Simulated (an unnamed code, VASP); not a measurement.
**One calculation of Lu, two programs**

File POSCAR:

```
Lu
1.0
    3.5180521700      0.0000000000      0.0000000000
   -1.7590260900      3.0467225500      0.0000000000
    0.0000000000      0.0000000000      5.4460843400
Lu
2
Direct
    0.3333333300      0.6666666700      0.2500000000
    0.6666666700      0.3333333300      0.7500000000
```

INCAR.step1

```
PREC = Accurate
ENCUT = 520
ISMEAR = 0
SIGMA = 0.1
LREAL = F
LASPH = T
NELM = 80
NBANDS = 32
GGA = PE
ALGO = Normal
EDIFF = 1E-4
LWAVE = T
LCHARG = F
```

File INCAR.step2:

```
PREC = Accurate
ENCUT = 520
EDIFF = 1E-6
ISMEAR = 0
SIGMA = 0.1
LREAL = F
LASPH = T
NELM = 80
ALGO = Normal
ISIF = 2
LWAVE = F
LCHARG = F
METAGGA = R2SCAN
LMIXTAU = T
NBANDS = 32
ISTART = 1
```

The input KPOINTS:

```
Automatic mesh
0
Gamma
  6 6 4
```

Input for the unnamed code:

```yaml
crystal:
  lattice:
    - [3.51805217, 0.0, 0.0]
    - [-1.75902609, 3.04672255, 0.0]
    - [0.0, 0.0, 5.44608434]
  atoms:
    - { symbol: Lu, position: [0.33333333, 0.66666667, 0.25] }
    - { symbol: Lu, position: [0.66666667, 0.33333333, 0.75] }
basis:
  ecutwfc: 500
kpoints:
  mp_grid: { grid: [6, 6, 4] }
hamiltonian:
  xc: r2scan
  pseudopotentials: { kind: paw, paw: { folder: soft_1 } }
scf:
  occupations: { method: gaussian, width: 0.1 }
output:
  forces: true
  stress: true
  eigenvalues: true
```

Alike in both runs: task single point; functional r2SCAN; k mesh 6 × 6 × 4; occupations gaussian, width 0.1 eV; no spin polarisation.

|  | VASP | unnamed code |
| --- | --- | --- |
| version | VASP 6.6.1 | unnamed code |
| potentials or method | VASP PAW PBE potentials, release 64 (Lu) | scalar-relativistic, plane waves, PAW |
| plane-wave cutoff (eV) | 520 | 500 |
| valence electrons in the cell | 50 | 50 |

|  | VASP | unnamed code | unnamed code less VASP |
| --- | --- | --- | --- |
| gap on the k mesh at the Fermi level (eV) | none | none | - |
| pressure (GPa) | -0.3 | -0.6 | -0.34 |
| traceless stress, the component that is largest in VASP (GPa) | -0.16 | -0.25 | -0.084 |

VASP's potentials were made for PBE, not for r2SCAN. A gap of «none» marks a metal or a gap that the smearing closes. The functional is the same, so the differences come from potentials, cutoffs and numerics.

Neither program's run includes spin-orbit coupling.

Time and hardware:

|  | unnamed code | VASP |
| --- | --- | --- |
| wall time | 2.2 s | not given |
| run on | 4 threads | 1 core |
| processor | Intel Xeon Platinum 8488C (Sapphire Rapids) | AMD EPYC 7R43 (Zen 3) |
| launch command | `dft run input.yaml --threads 4 --pin off --max-ram 10240MiB --backend cpu --events-out ev --progress --plain --runs-dir out` | `mpirun -np 1 vasp_std > vasp.out` |

Each time is that of a single run on a shared host, so it is rough. A time includes anything else that the run computed. The unnamed code was a development build. These times show the scale of the cost.
